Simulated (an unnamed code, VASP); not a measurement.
# Li in VASP and in the unnamed code

```
CELL_PARAMETERS angstrom
-1.72266 1.72266 1.72266
1.72266 -1.72266 1.72266
1.72266 1.72266 -1.72266
ATOMIC_POSITIONS crystal
Li 0.00000 0.00000 0.00000
```

Alike in both runs: task single point; functional r2SCAN; k mesh 18 × 18 × 18; occupations gaussian, width 0.05 eV; no spin polarisation.

|  | VASP | unnamed code |
| --- | --- | --- |
| version | VASP 6.6.1 | unnamed code |
| potentials or method | VASP PAW PBE potentials, release 64 (Li_sv) | scalar-relativistic, plane waves, PAW |
| plane-wave cutoff (eV) | 830 | 600 |
| valence electrons in the cell | 3 | 3 |

VASP gave:

| Item | Value |
| --- | --- |
| gap on the k mesh at the Fermi level (eV) | none |
| pressure (GPa) | 0.0 |

Q: Which values does the unnamed code return?

A: gap on the k mesh at the Fermi level (eV): none; pressure (GPa): 0.4.

VASP's potentials were made for PBE, not for r2SCAN. A gap of «none» marks a metal or a gap that the smearing closes.
